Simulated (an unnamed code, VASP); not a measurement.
**ZnSe in VASP and in the unnamed code**

File INCAR:

```
SYSTEM = ZnSe
PREC = Accurate ; ENCUT = 400
EDIFF = 1E-6 ; ISMEAR = 0
SIGMA = 0.05 ; LREAL = .FALSE.
LASPH = .TRUE. ; NELM = 120
ALGO = Normal ; ISIF = 2
LWAVE = .FALSE. ; LCHARG = .TRUE.
LDIPOL = .TRUE. ; IDIPOL = 3
DIPOL = 0.5 0.5 0.371 ; GGA = PE
IVDW = 12 ; LELF = .TRUE.
LVHAR = .TRUE. ; LVACPOTAV = .TRUE.
NBANDS = 26 ; GGA_COMPAT = .FALSE.
NELMDL = -8
```

File KPOINTS:

```
regular mesh
0
G
  9 9 1
  0 0 0
```

The input POSCAR:

```
ZnSe
1.0
    4.0653987219      0.0000000000      0.0000000000
   -2.0326993610      3.5207385697      0.0000000000
    0.0000000000      0.0000000000     18.0124953652
Zn Se
2 2
Direct
    0.3333333333      0.6666666667      0.2640526804
    0.6666666667      0.3333333333      0.4931296406
    0.6666666667      0.3333333333      0.2498265737
    1.0000000000      0.0000000000      0.4789035338
```

Input for the unnamed code:

```yaml
crystal:
  lattice:
    - [4.0653987219, 0.0, 0.0]
    - [-2.032699361, 3.5207385697, 0.0]
    - [0.0, 0.0, 18.0124953652]
  atoms:
    - { symbol: Zn, position: [0.3333333333, 0.6666666667, 0.2640526804] }
    - { symbol: Se, position: [0.6666666667, 0.3333333333, 0.2498265737] }
    - { symbol: Zn, position: [0.6666666667, 0.3333333333, 0.4931296406] }
    - { symbol: Se, position: [1.0, 0.0, 0.4789035338] }
basis:
  ecutwfc: 420
kpoints:
  mp_grid: { grid: [9, 9, 1] }
hamiltonian:
  xc: pbe
  pseudopotentials: { kind: paw, paw: { folder: soft_1 } }
  dispersion: d3bj
scf:
  occupations: { method: gaussian, width: 0.05 }
output:
  forces: true
  eigenvalues: true
efield:
  axis: 3
  dipole_correction: true
  ramp_width: 0.04
```

Alike in both runs: task single point; functional PBE; dispersion D3(BJ); k mesh 9 × 9 × 1; occupations gaussian, width 0.05 eV; no spin polarisation.

|  | VASP | unnamed code |
| --- | --- | --- |
| version | VASP 6.6.1 | unnamed code |
| potentials or method | VASP PAW PBE potentials, release 64 (Zn, Se), cutoff 400 eV | scalar-relativistic, plane waves, PAW |
| valence electrons in the cell | 36 | 56 |

The unnamed code gave:

- gap on the k mesh at the Fermi level (eV): 1.43
- least direct gap on the mesh (eV): 1.43
- rms of the force components (eV/Å): 0.040

**Question.** Which values does VASP return?

**Answer.** gap on the k mesh at the Fermi level (eV): 1.44; least direct gap on the mesh (eV): 1.44; rms of the force components (eV/Å): 0.039.

VASP's potentials hold 36 valence electrons a cell and the unnamed code's 56, so a difference there can come from the potentials and not from the codes.

Run times:

- unnamed code: 5.9 s of wall time on 1 thread of an Intel Xeon 6975P-C (Granite Rapids), started by `dft run input.yaml --threads 1 --pin off --max-ram 3072MiB --backend cpu --events-out ev --progress --plain --runs-dir out`.

Each time is that of a single run on a shared host, so it is rough. A run may also have computed things that aren't shown. The unnamed code was a development build.
